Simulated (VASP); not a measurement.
# AlAs in VASP: a series of runs

Runs on AlAs. Level: PBE+D3(BJ). Tasks: single point.

Everything below comes from runs of VASP 6.6.1. Logs are shortened: lines on timing, memory, paths and dates and some standing lists are left out, and cuts for length are marked.

## (1) The cell of the first run

The cell holds a slab with vacuum, 4 atoms: a = 4.038 Å, b = 4.038 Å, c = 18.417 Å, α = 90.00°, β = 90.00°, γ = 120.00°.

## (2) Single point, PBE+D3(BJ) (layers slid over each other)

Input file INCAR:

```
SYSTEM = AlAs
PREC = Accurate
ENCUT = 400
EDIFF = 1E-6
ISMEAR = 0
SIGMA = 0.05
LREAL = .FALSE.
LASPH = .TRUE.
NELM = 120
ALGO = Normal
ISIF = 2
LWAVE = .FALSE.
LCHARG = .TRUE.
LDIPOL = .TRUE.
IDIPOL = 3
DIPOL = 0.5 0.5 0.366
GGA = PE
IVDW = 12
LELF = .TRUE.
LVHAR = .TRUE.
LVACPOTAV = .TRUE.
NBANDS = 16
GGA_COMPAT = .FALSE.
NELMDL = -8
```

Input file KPOINTS:

```
Automatic mesh
0
G
  9 9 1
  0 0 0
```

Input file POSCAR:

```
AlAs
1.0
    4.0381638403      0.0000000000      0.0000000000
   -2.0190819202      3.4971524703      0.0000000000
    0.0000000000      0.0000000000     18.4172772682
Al As
2 2
Direct
    0.3333333333      0.6666666667      0.2692384201
    1.5555555556      0.7777777778      0.4879807768
    0.6666666667      0.3333333333      0.2443357905
    1.2222222222      1.1111111111      0.4630781472
```

Potentials or basis: VASP PAW PBE potentials, release 64 (Al, As).

Run with:

```bash
cat potpaw_PBE.64/Al/POTCAR potpaw_PBE.64/As/POTCAR > POTCAR
mpirun -np 1 vasp_std > vasp.out
```

OUTCAR:

```text
SYSTEM = AlAs
   PREC = Accurate
   ENCUT = 400
   EDIFF = 1E-6
   ISMEAR = 0
   LREAL = .FALSE.
   LASPH = .TRUE.
   NELM = 120
   ISIF = 2
   GGA = PE
   IVDW = 12
   NELMDL = -8
 IVDW          = 12

 ion  position               nearest neighbor table
   1  0.333  0.667  0.269-   3 2.38   3 2.38   3 2.38
   2  0.556  0.778  0.488-   4 2.38   4 2.38   4 2.38
   3  0.667  0.333  0.244-   1 2.38   1 2.38   1 2.38
   4  0.222  0.111  0.463-   2 2.38   2 2.38   2 2.38

  LATTYP: Found a hexagonal cell.
 ALAT       =     4.0381638403
 C/A-ratio  =     4.5608048600

  Lattice vectors:

 A1 = (   4.0381638403,   0.0000000000,   0.0000000000)
 A2 = (  -2.0190819202,   3.4971524703,   0.0000000000)
 A3 = (   0.0000000000,   0.0000000000,  18.4172772682)

Analysis of symmetry for initial positions (statically):
=====================================================================
 Subroutine PRICEL returns:
 Original cell was already a primitive cell.

 Routine SETGRP: Setting up the symmetry group for a
 hexagonal supercell.

 Subroutine GETGRP returns: Found  2 space group operations
 (whereof  2 operations were pure point group operations)
 out of a pool of 24 trial point group operations.

The static configuration has the point symmetry C_1h.

Analysis of symmetry for dynamics (positions and initial velocities):
=====================================================================
 Subroutine PRICEL returns:
 Original cell was already a primitive cell.

 Routine SETGRP: Setting up the symmetry group for a
 hexagonal supercell.

 Subroutine GETGRP returns: Found  2 space group operations
 (whereof  2 operations were pure point group operations)
 out of a pool of 24 trial point group operations.

The dynamic configuration has the point symmetry C_1h.

 Subroutine INISYM returns: Found  2 space group operations
 (whereof  2 operations are pure point group operations),
 and found     1 'primitive' translations

----------------------------------------------------------------------------------------

                                     Primitive cell

  volume of cell :     260.0902

  direct lattice vectors                    reciprocal lattice vectors
     4.038163840  0.000000000  0.000000000     0.247637302  0.142973463  0.000000000
    -2.019081920  3.497152470  0.000000000     0.000000000  0.285946926  0.000000000
     0.000000000  0.000000000 18.417277268     0.000000000  0.000000000  0.054296842

  length of vectors
     4.038163840  4.038163840 18.417277268     0.285946926  0.285946926  0.054296842

  position of ions in fractional coordinates (direct lattice)
     0.333333333  0.666666667  0.269238420
     0.555555556  0.777777778  0.487980777
     0.666666667  0.333333333  0.244335791
     0.222222222  0.111111111  0.463078147

  ion indices of the primitive-cell ions
   primitive index   ion index
                 1           1
                 2           2
                 3           3
                 4           4

----------------------------------------------------------------------------------------

 KPOINTS: Automatic mesh

Automatic generation of k-mesh.
 Grid dimensions read from file:
 generate k-points for:    9    9    1

 Generating k-lattice:

  Cartesian coordinates                     Fractional coordinates (reciprocal lattice)
     0.027515256  0.015885940  0.000000000     0.111111111  0.000000000  0.000000000
     0.000000000  0.031771881  0.000000000     0.000000000  0.111111111  0.000000000
     0.000000000  0.000000000  0.054296842     0.000000000  0.000000000  1.000000000

  Length of vectors
     0.031771881  0.031771881  0.054296842

  Shift w.r.t. Gamma in fractional coordinates (k-lattice)
     0.000000000  0.000000000  0.000000000

 Subroutine IBZKPT returns following result:
 ===========================================

 Found     25 irreducible k-points:

 Following reciprocal coordinates:
            Coordinates               Weight
  0.000000  0.000000  0.000000      1.000000
  0.111111 -0.000000  0.000000      2.000000
  0.000000  0.111111  0.000000      4.000000
  0.222222 -0.000000  0.000000      2.000000
  0.000000  0.222222  0.000000      4.000000
  0.333333 -0.000000  0.000000      2.000000
[... 16 lines left out ...]
 -0.222222 -0.444444  0.000000      4.000000
  0.444444  0.333333  0.000000      4.000000
   k-points           NKPTS =     25   k-points in BZ     NKDIM =     25   number of bands    NBANDS=     16
   number of dos      NEDOS =    301   number of ions     NIONS =      4
   total plane-waves  NPLWV =  94080
   dimension x,y,z NGX =    28 NGY =   28 NGZ =  120
   dimension x,y,z NGXF=    56 NGYF=   56 NGZF=  240
   ions per type =               2   2
   NGX,Y,Z   is equivalent  to a cutoff of  11.53, 11.53, 10.83 a.u.
   NGXF,Y,Z  is equivalent  to a cutoff of  23.05, 23.05, 21.66 a.u.
 SYSTEM =  AlAs
   PREC   = accura    normal or accurate (medium, high low for compatibility)
   ISTART =      0    job   : 0-new  1-cont  2-samecut
   ICHARG =      2    charge: 1-file 2-atom 10-const
   ISPIN  =      1    spin polarized calculation?
   LNONCOLLINEAR =      F non collinear calculations
   LSORBIT =      F    spin-orbit coupling
   LASPH  =      T    aspherical Exc in radial PAW
   ENCUT  =  400.0 eV  29.40 Ry    5.42 a.u.   6.59  6.59 30.03*2*pi/ulx,y,z
   NELM   =    120;   NELMIN=  2; NELMDL= -8     # of ELM steps
   EDIFF  = 0.1E-05   stopping-criterion for ELM
   LREAL  =      F    real-space projection
   EDIFFG = 0.1E-04   stopping-criterion for IOM
   NSW    =      0    number of steps for IOM
   IBRION =     -1    ionic relax: 0-MD 1-quasi-New 2-CG
   NFREE  =      0    steps in history (QN), initial steepest desc. (CG)
   ISIF   =      2    stress and relaxation
   ISYM   =      2    0-nonsym 1-usesym 2-fastsym
   POTIM  = 0.5000    time-step for ionic-motion
   TEBEG  =    0.0;   TEEND  =   0.0 temperature during run
   PSTRESS=    0.0 pullay stress
   NELECT =      16.0000    total number of electrons
   NUPDOWN=      -1.0000    fix difference up-down
   EMIN   =  10.00;   EMAX   =-10.00  energy-range for DOS
   EFERMI =   0.00;   METHOD = LEGACY
   ISMEAR =     0;   SIGMA  =   0.05  broadening in eV -4-tet -1-fermi 0-gaus
   EFERMI_NEDOS =   21; number of points for ismear=-14 and -15
   IALGO  =     38    algorithm
   IMIX   =      4    mixing-type and parameters
     AMIX     =   0.40;   BMIX     =  1.00
     AMIX_MAG =   1.60;   BMIX_MAG =  1.00
  volume/ion in A,a.u.               =      65.02       438.79
  Fermi-wavevector in a.u.,A,eV,Ry     =   0.646259  1.221253  5.682489  0.417651
  Thomas-Fermi vector in A             =   1.714184
   LORBIT       =      0    0 simple, 1 ext, 2 COOP (PROOUT), +10 PAW based schemes
   GGA     = PE    functional components
   LHFCALC =     F    Hartree Fock is set to
   AEXX    =    0.0000 exact exchange contribution
   IVDW    =    12    specifies the selected vdW correction
   LEPSILON=     F    determine dielectric tensor
   LRPA    =     F    only Hartree local field effects (RPA)
 non-spin polarized calculation
 Gauss-broadening in eV      SIGMA  =   0.05
  energy-cutoff  :      400.00
  volume of cell :      260.09
 maximum number of plane-waves:      4789
   NGX = 13   NGY = 13   NGZ = 61

 number of electron      16.0000000 magnetization

 dipolmoment           0.000000      0.000000     -0.118932 electrons x Angstroem

 Free energy of the ion-electron system (eV)
  ---------------------------------------------------
  ext. energy  EPLUGINS =         0.00000000
  ---------------------------------------------------
  free energy    TOTEN  =       -16.77461117 eV

  energy without entropy =      -16.77461117  energy(sigma->0) =      -16.77461117

 E-fermi :  -1.4201     XC(G=0):  -4.0602

 val. band max:       -1.6882968852   @ k =   0.3333   0.3333   0.0000
 cond. band min:      -0.7065796292   @ k =   0.0000   0.0000   0.0000
 fundamental gap:      0.9817172559
 Fermi energy:        -1.4200935319

 k-point     1 :       0.0000    0.0000    0.0000
  band No.  band energies     occupation
      1     -13.3784      2.00000
      2     -12.5946      2.00000
      3      -4.9021      2.00000
      4      -3.4581      2.00000
      5      -3.0306      2.00000
      6      -3.0072      2.00000
[... 8 lines left out ...]
     15       3.0045      0.00000
     16       3.0502      0.00000

 k-point     2 :       0.1111   -0.0000    0.0000
  band No.  band energies     occupation
      1     -13.2791      2.00000
      2     -12.4959      2.00000
      3      -4.8228      2.00000
      4      -4.0245      2.00000
      5      -3.3434      2.00000
      6      -3.2027      2.00000
[... 8 lines left out ...]
     15       3.1499      0.00000
     16       3.1820      0.00000

 k-point     3 :       0.0000    0.1111    0.0000
  band No.  band energies     occupation
      1     -13.2788      2.00000
      2     -12.4958      2.00000
      3      -4.8136      2.00000
      4      -4.0632      2.00000
      5      -3.3269      2.00000
      6      -3.1872      2.00000
[... 8 lines left out ...]
     15       3.0361      0.00000
     16       3.2237      0.00000

 k-point     4 :       0.2222   -0.0000    0.0000
  band No.  band energies     occupation
      1     -13.0005      2.00000
      2     -12.2191      2.00000
      3      -5.5101      2.00000
      4      -4.8614      2.00000
      5      -4.1514      2.00000
      6      -3.5695      2.00000
[... 8 lines left out ...]
     15       3.7242      0.00000
     16       3.8235      0.00000
[... 324 lines left out ...]
 k-point    22 :       0.3333    0.2222    0.0000
  band No.  band energies     occupation
      1     -12.1655      2.00000
      2     -11.3936      2.00000
      3      -7.3860      2.00000
      4      -6.6287      2.00000
      5      -5.3261      2.00000
      6      -4.5657      2.00000
[... 8 lines left out ...]
     15       4.3011      0.00000
     16       4.8965      0.00000

 k-point    23 :      -0.2222   -0.4444    0.0000
  band No.  band energies     occupation
      1     -12.1625      2.00000
      2     -11.3917      2.00000
      3      -7.4209      2.00000
      4      -6.6092      2.00000
      5      -5.3195      2.00000
      6      -4.5676      2.00000
[... 8 lines left out ...]
     15       4.3618      0.00000
     16       4.7972      0.00000

 k-point    24 :       0.4444    0.3333    0.0000
  band No.  band energies     occupation
      1     -12.1637      2.00000
      2     -11.3925      2.00000
      3      -7.4067      2.00000
      4      -6.6173      2.00000
      5      -5.3220      2.00000
      6      -4.5680      2.00000
[... 8 lines left out ...]
     15       4.2778      0.00000
     16       4.8570      0.00000

 [... further k-points ...]

------------------------ aborting loop because EDIFF is reached ----------------------------------------

 Edisp (eV)   -0.73706

 E8    (eV) :    -0.3322

  FORCE on cell =-STRESS in cart. coord.  units (eV):
  Direction    XX          YY          ZZ          XY          YZ          ZX
  --------------------------------------------------------------------------------------
  -------------------------------------------------------------------------------------
  Total       0.03066    -0.02772    -0.38841     0.05055    -0.08859    -0.15345
  in kB       0.18884    -0.17073    -2.39266     0.31140    -0.54575    -0.94527
  external pressure =       -0.79 kB  Pullay stress =        0.00 kB

 VOLUME and BASIS-vectors are now :
 -----------------------------------------------------------------------------
  energy-cutoff  :      400.00
  volume of cell :      260.09
      direct lattice vectors                 reciprocal lattice vectors
     4.038163840  0.000000000  0.000000000     0.247637302  0.142973463  0.000000000
    -2.019081920  3.497152470  0.000000000     0.000000000  0.285946926  0.000000000
     0.000000000  0.000000000 18.417277268     0.000000000  0.000000000  0.054296842

 POSITION                                       TOTAL-FORCE (eV/Angst)
 -----------------------------------------------------------------------------------
     -0.00000      2.33143      4.95864        -0.041333     -0.023864      0.130179
      0.67303      2.72001      8.98728         0.044513      0.025700      0.003942
      2.01908      1.16572      4.50000         0.079736      0.046036     -0.022912
      0.67303      0.38857      8.52864        -0.082916     -0.047872     -0.111208
 -----------------------------------------------------------------------------------
    total drift:                               -0.000058     -0.000033     -0.000050

  FREE ENERGIE OF THE ION-ELECTRON SYSTEM (eV)
  ---------------------------------------------------
  free  energy   TOTEN  =       -17.5116743800 eV

  energy  without entropy=      -17.5116743800  energy(sigma->0) =      -17.51167438

 vacuum level on the upper side and lower side of the slab         2.377         3.901
```

Wall time 4.1 min (1 thread of Intel Xeon 8481C, shared host); peak memory 0.32 GiB.

Results:

- Free energy: -17.5117 eV
- Largest force: 0.147 eV/Å
- Band gap on the k mesh: 0.98 eV (least direct gap 1.02 eV)
- Dispersion energy per atom: -0.184 eV

Forces on the atoms (eV/Å):
```
Al  -0.041 -0.024  0.130
Al   0.045  0.026  0.004
As   0.080  0.046 -0.023
As  -0.083 -0.048 -0.111
```

Levels at points of the mesh, in eV from the valence-band top:
```
           k point  band 4  band 5  band 6  band 7  band 8  band 9  band 10  band 11  band 12  band 13
(0.00, 0.00, 0.00)   -1.77   -1.34   -1.32   -0.57   -0.56    0.98     1.95     3.01     3.97     3.99
```

Caveat: the cell differs from its parent crystal (layers slid over each other).

(Continued in part 2 of 2.)
